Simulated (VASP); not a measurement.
# Si5Mo2 (Cmmm) in VASP: notebook

Runs on Si5Mo2. Level: PBE. Tasks: single point.

Program: VASP 6.6.1. These are calculated values, not measurements. Logs are shortened: lines on timing, memory, paths and dates and some standing lists are left out, and cuts for length are marked.

### Step 1. The cell of the first run

Symmetry: Cmmm, No. 65, orthorhombic system. Conventional cell: a = 4.953 Å, b = 7.757 Å, c = 6.476 Å, α = 90.00°, β = 90.00°, γ = 90.00°. Within 3.1 Å of Si (site symmetry m) lie 4 Si at 2.38 to 2.57 Å and 2 Mo at 2.67 Å. Si (site symmetry mmm) has 4 Si at 2.38 Å and 6 Mo at 2.58 to 2.80 Å within 3.1 Å. Within 3.6 Å of Mo (site symmetry m2m) lie 11 Si at 2.58 to 3.51 Å and 3 Mo at 2.60 to 2.79 Å.

The cell was generated, and may not be a known phase.

### Step 2. Single point, PBE

INCAR reads:

```
SYSTEM = Si5Mo2
PREC     = Accurate       ! precision mode
ENCUT    = 500            ! plane-wave cutoff, eV
EDIFF    = 1E-6           ! SCF threshold, eV
ISMEAR   = 0              ! smearing method
SIGMA    = 0.2            ! smearing width, eV
LREAL    = .False.        ! projectors in reciprocal space
LASPH    = .True.         ! aspherical terms in the spheres
NELM     = 120            ! most SCF steps
ALGO     = Normal         ! electronic algorithm
ISIF     = 2              ! what is computed and relaxed
LWAVE    = .False.        ! write WAVECAR
LCHARG   = .True.         ! write CHGCAR
GGA      = PE             ! functional
LELF     = .True.         ! ELF
LVHAR    = .True.       
NBANDS   = 33             ! bands
GGA_COMPAT= .False.
```

KPOINTS reads:

```
Automatic mesh
0
Gamma
  4 4 3
  0 0 0
```

POSCAR reads:

```
Si5Mo2
1.0
    2.4764532148     -3.8782843113      0.0000000000
    2.4764532148      3.8782843113      0.0000000000
    0.0000000000      0.0000000000      6.4759060713
Si Mo
5 2
Direct
    0.7590499740      0.7590499740      0.8092260885
    0.2409500260      0.2409500260      0.8092260885
    0.7590499740      0.7590499740      0.1907739115
    0.2409500260      0.2409500260      0.1907739115
    0.5000000000      0.5000000000      0.5000000000
    0.8321389816      0.1678610184      0.5000000000
    0.1678610184      0.8321389816      0.5000000000
```

Potentials or basis: VASP PAW PBE potentials, release 64 (Si, Mo_sv).

Command:

```bash
$ cat potpaw_PBE.64/Si/POTCAR potpaw_PBE.64/Mo_sv/POTCAR > POTCAR
$ mpirun -np 1 vasp_std > vasp.out
```

OUTCAR:

```text
SYSTEM = Si5Mo2
   PREC = Accurate
   ENCUT = 500
   EDIFF = 1E-6
   ISMEAR = 0
   LREAL = .False.
   LASPH = .True.
   NELM = 120
   ISIF = 2
   GGA = PE

 ion  position               nearest neighbor table
   1  0.759  0.759  0.809-   5 2.38   2 2.39   3 2.47   2 2.57   7 2.67   6 2.67
   2  0.241  0.241  0.809-   5 2.38   1 2.39   4 2.47   1 2.57   6 2.67   7 2.67
   3  0.759  0.759  0.191-   5 2.38   4 2.39   1 2.47   4 2.57   7 2.67   6 2.67
   4  0.241  0.241  0.191-   5 2.38   3 2.39   2 2.47   3 2.57   6 2.67   7 2.67
   5  0.500  0.500  0.500-   1 2.38   2 2.38   3 2.38   4 2.38   6 2.58   7 2.58   7 2.80   6 2.80
                             7 2.80   6 2.80
   6  0.832  0.168  0.500-   5 2.58   7 2.60   3 2.67   4 2.67   1 2.67   2 2.67   7 2.79   7 2.79
                             5 2.80   5 2.80
   7  0.168  0.832  0.500-   5 2.58   6 2.60   3 2.67   4 2.67   1 2.67   2 2.67   6 2.79   6 2.79
                             5 2.80   5 2.80

  LATTYP: Found a base centered orthorhombic cell.
 ALAT       =     4.9529064296
 B/A-ratio  =     1.5660640339
 C/A-ratio  =     1.3074961466

  Lattice vectors:

 A1 = (   2.4764532148,  -3.8782843113,   0.0000000000)
 A2 = (   2.4764532148,   3.8782843113,   0.0000000000)
 A3 = (   0.0000000000,   0.0000000000,   6.4759060713)

Analysis of symmetry for initial positions (statically):
=====================================================================
 Subroutine PRICEL returns:
 Original cell was already a primitive cell.

 Routine SETGRP: Setting up the symmetry group for a
 base centered orthorhombic supercell.

 Subroutine GETGRP returns: Found  8 space group operations
 (whereof  8 operations were pure point group operations)
 out of a pool of  8 trial point group operations.

The static configuration has the point symmetry D_2h.

Analysis of symmetry for dynamics (positions and initial velocities):
=====================================================================
 Subroutine PRICEL returns:
 Original cell was already a primitive cell.

 Routine SETGRP: Setting up the symmetry group for a
 base centered orthorhombic supercell.

 Subroutine GETGRP returns: Found  8 space group operations
 (whereof  8 operations were pure point group operations)
 out of a pool of  8 trial point group operations.

The dynamic configuration has the point symmetry D_2h.

 Subroutine INISYM returns: Found  8 space group operations
 (whereof  8 operations are pure point group operations),
 and found     1 'primitive' translations

----------------------------------------------------------------------------------------

                                     Primitive cell

  volume of cell :     124.3943

  direct lattice vectors                    reciprocal lattice vectors
     2.476453215 -3.878284311  0.000000000     0.201901654 -0.128922988  0.000000000
     2.476453215  3.878284311  0.000000000     0.201901654  0.128922988  0.000000000
     0.000000000  0.000000000  6.475906071     0.000000000  0.000000000  0.154418546

  length of vectors
     4.601511678  4.601511678  6.475906071     0.239552530  0.239552530  0.154418546

  position of ions in fractional coordinates (direct lattice)
     0.759049974  0.759049974  0.809226088
     0.240950026  0.240950026  0.809226088
     0.759049974  0.759049974  0.190773912
     0.240950026  0.240950026  0.190773912
     0.500000000  0.500000000  0.500000000
     0.832138982  0.167861018  0.500000000
     0.167861018  0.832138982  0.500000000

  ion indices of the primitive-cell ions
   primitive index   ion index
                 1           1
                 2           2
                 3           3
                 4           4
                 5           5
                 6           6
                 7           7

----------------------------------------------------------------------------------------

 KPOINTS: Automatic mesh

Automatic generation of k-mesh.
 Grid dimensions read from file:
 generate k-points for:    4    4    3

 Generating k-lattice:

  Cartesian coordinates                     Fractional coordinates (reciprocal lattice)
     0.050475413 -0.032230747  0.000000000     0.250000000 -0.000000000  0.000000000
     0.050475413  0.032230747  0.000000000    -0.000000000  0.250000000  0.000000000
     0.000000000  0.000000000  0.051472849     0.000000000  0.000000000  0.333333333

  Length of vectors
     0.059888132  0.059888132  0.051472849

  Shift w.r.t. Gamma in fractional coordinates (k-lattice)
     0.000000000  0.000000000  0.000000000

 Subroutine IBZKPT returns following result:
 ===========================================

 Found     14 irreducible k-points:

 Following reciprocal coordinates:
            Coordinates               Weight
  0.000000  0.000000  0.000000      1.000000
  0.250000  0.000000  0.000000      4.000000
  0.500000  0.000000  0.000000      2.000000
  0.250000  0.250000  0.000000      2.000000
  0.500000  0.250000  0.000000      4.000000
 -0.250000  0.250000  0.000000      2.000000
  0.500000  0.500000  0.000000      1.000000
  0.000000  0.000000  0.333333      2.000000
  0.250000  0.000000  0.333333      8.000000
  0.500000  0.000000  0.333333      4.000000
  0.250000  0.250000  0.333333      4.000000
  0.500000  0.250000  0.333333      8.000000
 -0.250000  0.250000  0.333333      4.000000
  0.500000  0.500000  0.333333      2.000000
   k-points           NKPTS =     14   k-points in BZ     NKDIM =     14   number of bands    NBANDS=     33
   number of dos      NEDOS =    301   number of ions     NIONS =      7
   total plane-waves  NPLWV =  62208
   dimension x,y,z NGX =    36 NGY =   36 NGZ =   48
   dimension x,y,z NGXF=    72 NGYF=   72 NGZF=   96
   ions per type =               5   2
   NGX,Y,Z   is equivalent  to a cutoff of  13.01, 13.01, 12.32 a.u.
   NGXF,Y,Z  is equivalent  to a cutoff of  26.01, 26.01, 24.64 a.u.
 SYSTEM =  Si5Mo2
   PREC   = accura    normal or accurate (medium, high low for compatibility)
   ISTART =      0    job   : 0-new  1-cont  2-samecut
   ICHARG =      2    charge: 1-file 2-atom 10-const
   ISPIN  =      1    spin polarized calculation?
   LNONCOLLINEAR =      F non collinear calculations
   LSORBIT =      F    spin-orbit coupling
   LASPH  =      T    aspherical Exc in radial PAW
   ENCUT  =  500.0 eV  36.75 Ry    6.06 a.u.   8.39  8.39 11.81*2*pi/ulx,y,z
   NELM   =    120;   NELMIN=  2; NELMDL= -5     # of ELM steps
   EDIFF  = 0.1E-05   stopping-criterion for ELM
   LREAL  =      F    real-space projection
   EDIFFG = 0.1E-04   stopping-criterion for IOM
   NSW    =      0    number of steps for IOM
   IBRION =     -1    ionic relax: 0-MD 1-quasi-New 2-CG
   NFREE  =      0    steps in history (QN), initial steepest desc. (CG)
   ISIF   =      2    stress and relaxation
   ISYM   =      2    0-nonsym 1-usesym 2-fastsym
   POTIM  = 0.5000    time-step for ionic-motion
   TEBEG  =    0.0;   TEEND  =   0.0 temperature during run
   PSTRESS=    0.0 pullay stress
   NELECT =      48.0000    total number of electrons
   NUPDOWN=      -1.0000    fix difference up-down
   EMIN   =  10.00;   EMAX   =-10.00  energy-range for DOS
   EFERMI =   0.00;   METHOD = LEGACY
   ISMEAR =     0;   SIGMA  =   0.20  broadening in eV -4-tet -1-fermi 0-gaus
   EFERMI_NEDOS =   21; number of points for ismear=-14 and -15
   IALGO  =     38    algorithm
   IMIX   =      4    mixing-type and parameters
     AMIX     =   0.40;   BMIX     =  1.00
     AMIX_MAG =   1.60;   BMIX_MAG =  1.00
  volume/ion in A,a.u.               =      17.77       119.92
  Fermi-wavevector in a.u.,A,eV,Ry     =   1.191851  2.252271 19.327182  1.420508
  Thomas-Fermi vector in A             =   2.327903
   LORBIT       =      0    0 simple, 1 ext, 2 COOP (PROOUT), +10 PAW based schemes
   GGA     = PE    functional components
   LHFCALC =     F    Hartree Fock is set to
   AEXX    =    0.0000 exact exchange contribution
   IVDW    =     0    specifies the selected vdW correction
   LEPSILON=     F    determine dielectric tensor
   LRPA    =     F    only Hartree local field effects (RPA)
 non-spin polarized calculation
 Gauss-broadening in eV      SIGMA  =   0.20
  energy-cutoff  :      500.00
  volume of cell :      124.39
 maximum number of plane-waves:      3177
 NGX is ok and might be reduce to    36

 number of electron      47.9999998 magnetization

 Free energy of the ion-electron system (eV)
  ---------------------------------------------------
  ext. energy  EPLUGINS =         0.00000000
  ---------------------------------------------------
  free energy    TOTEN  =       -46.11528757 eV

  energy without entropy =      -46.05895995  energy(sigma->0) =      -46.08712376

 E-fermi :   8.2561     XC(G=0): -10.6598

 val. band max:        8.2423162580   @ k =   0.5000   0.5000   0.3333
 cond. band min:       8.3737070169   @ k =   0.2500   0.0000   0.3333
 fundamental gap:      0.1313907589
 Fermi energy:         8.2560520624

 k-point     1 :       0.0000    0.0000    0.0000
  band No.  band energies     occupation
      1     -52.7221      2.00000
      2     -52.5354      2.00000
      3     -27.2020      2.00000
      4     -26.9599      2.00000
      5     -26.9100      2.00000
      6     -26.7209      2.00000
[... 25 lines left out ...]
     32      11.4666      0.00000
     33      12.7386      0.00000

 k-point     2 :       0.2500    0.0000    0.0000
  band No.  band energies     occupation
      1     -52.7034      2.00000
      2     -52.5545      2.00000
      3     -27.2066      2.00000
      4     -26.9176      2.00000
      5     -26.8911      2.00000
      6     -26.7398      2.00000
[... 25 lines left out ...]
     32      11.2157      0.00000
     33      11.5852      0.00000
[... 394 lines left out ...]
     32      11.6416      0.00000
     33      12.1108      0.00000

 k-point    14 :       0.5000    0.5000    0.3333
  band No.  band energies     occupation
      1     -52.6334      2.00000
      2     -52.6252      2.00000
      3     -27.1211      2.00000
      4     -27.0543      2.00000
      5     -26.8210      2.00000
      6     -26.8099      2.00000
[... 25 lines left out ...]
     32      11.7597      0.00000
     33      12.2220      0.00000

------------------------ aborting loop because EDIFF is reached ----------------------------------------

  FORCE on cell =-STRESS in cart. coord.  units (eV):
  Direction    XX          YY          ZZ          XY          YZ          ZX
  --------------------------------------------------------------------------------------
  -------------------------------------------------------------------------------------
  Total       -0.5421896     -0.2986245     -0.5042228      0.0000000      0.0000000      0.0000000
  in kB       -6.9833116     -3.8462336     -6.4943056      0.0000000      0.0000000      0.0000000
  external PRESSURE =      -5.7746169 kB  Pullay stress =       0.0000000 kB

 VOLUME and BASIS-vectors are now :
 -----------------------------------------------------------------------------
  energy-cutoff  :      500.00
  volume of cell :      124.39
      direct lattice vectors                 reciprocal lattice vectors
     2.476453215 -3.878284311  0.000000000     0.201901654 -0.128922988  0.000000000
     2.476453215  3.878284311  0.000000000     0.201901654  0.128922988  0.000000000
     0.000000000  0.000000000  6.475906071     0.000000000  0.000000000  0.154418546

 POSITION                                       TOTAL-FORCE (eV/Angst)
 -----------------------------------------------------------------------------------
      3.75950      0.00000      5.24047        -0.000188      0.000000      0.056756
      1.19340      0.00000      5.24047         0.000188      0.000000      0.056756
      3.75950      0.00000      1.23543        -0.000188      0.000000     -0.056756
      1.19340      0.00000      1.23543         0.000188      0.000000     -0.056756
      2.47645      0.00000      3.23795         0.000000     -0.000000      0.000000
      2.47645     -2.57626      3.23795         0.000000      0.015967      0.000000
      2.47645      2.57626      3.23795         0.000000     -0.015967      0.000000
 -----------------------------------------------------------------------------------
    total drift:                               -0.000000     -0.000000      0.000000

  FREE ENERGIE OF THE ION-ELECTRON SYSTEM (eV)
  ---------------------------------------------------
  free  energy   TOTEN  =       -46.1152875712 eV

  energy  without entropy=      -46.0589599490  energy(sigma->0) =      -46.08712376
```

Wall time 41 s (1 thread of Intel Xeon 8481C, shared host); peak memory 0.25 GiB.

Results:

* Free energy: -46.1153 eV
* Pressure: -0.6 GPa
* Largest force: 0.057 eV/Å
* Band gap on the k mesh: zero (bands 24 and 25 overlap by 0.32 eV)

Forces in eV/Å, atoms in the order of the input:
```
Si   0.000  0.000  0.057
Si   0.000  0.000  0.057
Si   0.000  0.000 -0.057
Si   0.000  0.000 -0.057
Si   0.000  0.000  0.000
Mo   0.000  0.016  0.000
Mo   0.000 -0.016  0.000
```

Caveat: the k points lie up to 0.38 Å⁻¹ apart.

### Step 3. Single point, PBE

This run uses another cell than the first one, of 17.69 Å³/atom.

INCAR reads:

```
ALGO = Normal
EDIFF = 1E-6
ENCUT = 500
GGA = PE
GGA_COMPAT = F
ISIF = 2
ISMEAR = 0
LASPH = T
LCHARG = F
LREAL = F
LWAVE = F
NBANDS = 33
NELM = 120
PREC = Accurate
SIGMA = 0.2
```

KPOINTS reads:

```
k-points
0
Gamma
  4 4 3
```

POSCAR reads:

```
Si5Mo2
1.0
    2.4617175419     -3.8887634415      0.0000000000
    2.4617175419      3.8887634415      0.0000000000
    0.0000000000      0.0000000000      6.4681250027
Si Mo
5 2
Direct
    0.7407869807      0.7407869807      0.3103151224
    0.2592130193      0.2592130193      0.3103151224
    0.2592130193      0.2592130193      0.6896848776
    0.7407869807      0.7407869807      0.6896848776
    0.0000000000      0.0000000000      0.0000000000
    0.6674121723      0.3325878277      0.0000000000
    0.3325878277      0.6674121723      0.0000000000
```

Potentials or basis: VASP PAW PBE potentials, release 64 (Si, Mo_sv).

Command:

```bash
$ cat potpaw_PBE.64/Si/POTCAR potpaw_PBE.64/Mo_sv/POTCAR > POTCAR
$ mpirun -np 1 vasp_std > vasp.out
```

Wall time 48 s (1 thread of Intel Xeon 8481C, shared host); peak memory 0.25 GiB.

It converged, with:

```yaml
Free_energy: -46.1161 eV
Pressure: 0.0 GPa
Largest_force: 0.041 eV/Å
Band_gap_on_the_k_mesh: zero (bands 24 and 25 overlap by 0.32 eV)
```

Forces in eV/Å, atoms in the order of the input:
```
Si   0.038  0.000 -0.016
Si  -0.038  0.000 -0.016
Si  -0.038  0.000  0.016
Si   0.038  0.000  0.016
Si   0.000  0.000  0.000
Mo   0.000 -0.003  0.000
Mo   0.000  0.003  0.000
```

Stress tensor (GPa, compression positive):
```
 0.36  0.00  0.00
 0.00 -0.33  0.00
 0.00  0.00  0.03
```

Levels at points of the mesh, in eV from the Fermi level:
| k point | band 20 | band 21 | band 22 | band 23 | band 24 | band 25 | band 26 | band 27 | band 28 | band 29 |
| --- | --- | --- | --- | --- | --- | --- | --- | --- | --- | --- |
| (0.00, 0.00, 0.00) | -1.61 | -1.45 | -1.34 | -1.28 | -1.03 | 0.50 | 0.62 | 1.17 | 1.56 | 2.04 |
| (0.50, 0.00, 0.00) | -1.92 | -1.30 | -0.36 | -0.19 | -0.15 | 0.74 | 0.86 | 1.08 | 1.57 | 1.86 |
| (0.50, 0.50, 0.00) | -2.91 | -1.27 | -1.18 | -0.79 | -0.03 | 0.34 | 0.45 | 0.87 | 1.05 | 1.36 |

Caveat: the k points lie up to 0.38 Å⁻¹ apart.

### Step 4. Single point, PBE

This run uses another cell than the first one, of 21.60 Å³/atom.

INCAR is that of step 3.

KPOINTS reads:

```
k-points
0
Gamma
  3 3 3
```

POSCAR reads:

```
Si5Mo2
1.0
    4.6380093603     -3.5946247619      0.0000000000
    4.6380093603      3.5946247619      0.0000000000
    0.0000000000      0.0000000000      4.5342161705
Si Mo
5 2
Direct
    0.5000000000      0.5000000000      0.5000000000
    0.8348635925      0.1651364075      0.0000000000
    0.1651364075      0.8348635925      0.0000000000
    0.7418483460      0.7418483460      0.5000000000
    0.2581516540      0.2581516540      0.5000000000
    0.5000000000      0.5000000000      0.0000000000
    0.0000000000      0.0000000000      0.5000000000
```

Command:

```bash
$ cat potpaw_PBE.64/Si/POTCAR potpaw_PBE.64/Mo_sv/POTCAR > POTCAR
$ mpirun -np 1 vasp_std > vasp.out
```

It took 64 s on 1 thread of Intel Xeon 8481C, shared host; peak memory 0.27 GiB.

Results (log left out):

- Free energy: -41.9476 eV
- Pressure: 0.0 GPa
- Largest force: 0.020 eV/Å
- Band gap on the k mesh: zero (bands 24 and 25 overlap by 0.16 eV)

Forces in eV/Å, atoms in the order of the input:
```
Si   0.000  0.000  0.000
Si   0.000 -0.020  0.000
Si   0.000  0.020  0.000
Si  -0.018  0.000  0.000
Si   0.018  0.000  0.000
Mo   0.000  0.000  0.000
Mo   0.000  0.000  0.000
```

Stress tensor (GPa, compression positive):
```
-0.16  0.00  0.00
 0.00 -0.10  0.00
 0.00  0.00  0.12
```

Levels at points of the mesh, in eV from the Fermi level:
```
           k point  band 22  band 23  band 24  band 25  band 26  band 27
(0.00, 0.00, 0.00)    -0.37    -0.22    -0.06     0.17     0.88     1.32
```

Caveat: the k points lie up to 0.46 Å⁻¹ apart.

### Step 5. Summary

```tsv
cell	k mesh	gap on the mesh (eV)	pressure (GPa)	largest force (eV/Å)
a = 4.602, b = 4.602, c = 6.476 Å, angles 90.0, 90.0, 114.9°, 7 atoms, atomic positions A	4 × 4 × 3	none	-0.6	0.06
a = 4.602, b = 4.602, c = 6.468 Å, angles 90.0, 90.0, 115.3°, 7 atoms, atomic positions B	4 × 4 × 3	none	0.0	0.04
a = 5.868, b = 5.868, c = 4.534 Å, angles 90.0, 90.0, 75.6°, 7 atoms, atomic positions C	3 × 3 × 3	none	0.0	0.02
```

Alike in all rows: task single point; level PBE; potentials or basis VASP PAW PBE potentials, release 64 (Si, Mo_sv); no spin polarisation; cutoff (eV) 500; smearing gaussian 0.2 eV.

Caveats: all runs use coarse meshes.

Absolute energies hang on the potentials; compare differences alone.

The gap in the log of VASP goes by the Fermi energy; the results here count the filled bands.